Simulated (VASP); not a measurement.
Crystal: As.

```xyz
2
Lattice="1.8424 1.0637 3.4423 -1.8424 1.0637 3.4423 0.0000 -2.1274 3.4423" Properties=species:S:1:pos:R:3 pbc="T T T"
As    0.0000    0.0000    7.9931
As    0.0000    0.0000    2.3339
```

| Item | Value |
| --- | --- |
| Program | VASP 6.6.1 |
| Task | relaxation of cell and atoms |
| Functional | LDA |
| Potentials or basis | VASP PAW LDA potentials, release 64 (As) |
| Cutoff | 500 eV |
| k mesh | 11 × 11 × 11 |
| Occupations | fermi-dirac, width 0.05 eV |
| Spin | no spin polarisation |

At the start: pressure 4.6 GPa; volume 20.24 Å³/atom.

**Question.** How do energy, volume and symmetry change on relaxing?

**Answer.** Over 13 steps the energy falls by 27.9 meV/atom and the volume is 20.43 Å³/atom (+0.9 %); space group R-3m (No. 166, to 0.1 Å) before and after.

Step by step:
| step | energy change (eV) | largest force (eV/Å) | pressure (GPa) | volume (Å³) |
| --- | --- | --- | --- | --- |
| 1 | 0.0000 | 0.8008 | 4.55 | 40.48 |
| 2 | -0.0116 | 0.3737 | -4.41 | 43.94 |
| 3 | -0.0422 | 0.1194 | -0.68 | 42.28 |
| 4 | -0.0422 | 0.1316 | -0.59 | 42.24 |
| 5 | -0.0471 | 0.1007 | -0.40 | 41.89 |
| 6 | -0.0549 | 0.0230 | 0.37 | 40.85 |
| 7 | -0.0551 | 0.0084 | 0.56 | 40.63 |
| 8 | -0.0547 | 0.0925 | -0.72 | 41.05 |
| 9 | -0.0557 | 0.0372 | -0.01 | 40.82 |
| 10 | -0.0558 | 0.0013 | 0.04 | 40.83 |
| 11 | -0.0558 | 0.0024 | 0.03 | 40.82 |
| 12 | -0.0558 | 0.0042 | -0.03 | 40.86 |
| 13 | -0.0558 | 0.0038 | -0.02 | 40.85 |

Final structure:
```yaml
crystal:
  lattice:
    - [1.88387, 1.08766, 3.32306]
    - [-1.88387, 1.08766, 3.32306]
    - [0.00000, -2.17531, 3.32306]
  atoms:
    - { symbol: As, position: [0.76908, 0.76908, 0.76908] }
    - { symbol: As, position: [0.23092, 0.23092, 0.23092] }
```

Cost: the LDA cell relaxation behind this (2 atoms in its input) took 5.1 min on one MPI rank of Intel Xeon 8481C. Launch command: `mpirun -np 1 vasp_std > vasp.out`. The host was shared with other jobs, which can slow a run.
